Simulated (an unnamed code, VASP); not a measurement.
## Hg in VASP and in the unnamed code

INCAR

```
SYSTEM = Hg
PREC = Accurate ; ENCUT = 520
EDIFF = 1E-6 ; ISMEAR = -1
SIGMA = 0.1 ; LREAL = .FALSE.
LASPH = .TRUE. ; NELM = 80
ALGO = Normal ; ISIF = 2
LWAVE = .FALSE. ; LCHARG = .TRUE.
GGA = CA ; LELF = .TRUE.
LVHAR = .TRUE. ; NBANDS = 25
```

The input KPOINTS:

```
regular mesh
0
G
  9 9 14
  0 0 0
```

The input POSCAR:

```
Hg
1.0
    5.1673884352      0.0000000000      0.0000000000
   -2.5836942176      4.4750896561      0.0000000000
    0.0000000000      0.0000000000      2.9445687242
Hg
3
Direct
    0.0000000000      0.0000000000      0.0000000000
    0.3333333333      0.6666666667      0.5000000000
    0.6666666667      0.3333333333      0.5000000000
```

Input for the unnamed code:

```yaml
crystal:
  lattice:
    - [5.1673884352, 0.0, 0.0]
    - [-2.5836942176, 4.4750896561, 0.0]
    - [0.0, 0.0, 2.9445687242]
  atoms:
    - { symbol: Hg, position: [0.0, 0.0, 0.0] }
    - { symbol: Hg, position: [0.3333333333, 0.6666666667, 0.5] }
    - { symbol: Hg, position: [0.6666666667, 0.3333333333, 0.5] }
hamiltonian:
  xc: lda
  pseudopotentials:
    kind: paw
    paw:
      Hg: "pseudopotentials/Hg.paw"
basis:
  ecutwfc: 420
  fft_grid_basis: typed
kpoints:
  mp_grid: { grid: [9, 9, 14], shift: [0, 0, 0] }
magnetization:
  spin_polarized: false
scf:
  occupations: { method: fermi_dirac, width: 0.1 }
output:
  stress: true
```

Alike in both runs: task single point; functional LDA; k mesh 9 × 9 × 14; occupations fermi-dirac, width 0.1 eV; no spin polarisation.

|  | VASP | unnamed code |
| --- | --- | --- |
| version | VASP 6.6.1 | unnamed code |
| potentials or method | VASP PAW LDA potentials, release 64 (Hg) | plane waves (420 eV) with PAW, scalar-relativistic |
| plane-wave cutoff (eV) | 520 | 420 |
| valence electrons in the cell | 36 | 60 |

|  | VASP | unnamed code | unnamed code less VASP |
| --- | --- | --- | --- |
| pressure (GPa) | 0.6 | 0.0 | -0.59 |
| traceless stress, the component that is largest in VASP (GPa) | 0.32 | 0.19 | -0.128 |

The unnamed code warns that its potentials were made for another functional, while VASP's fit it. LDA's correlation is that of Perdew and Zunger in VASP and of Perdew and Wang (1992) in the unnamed code. VASP's potentials hold 36 valence electrons a cell and the unnamed code's 60, so a difference there can come from the potentials and not from the codes.

Spin-orbit coupling is off throughout.
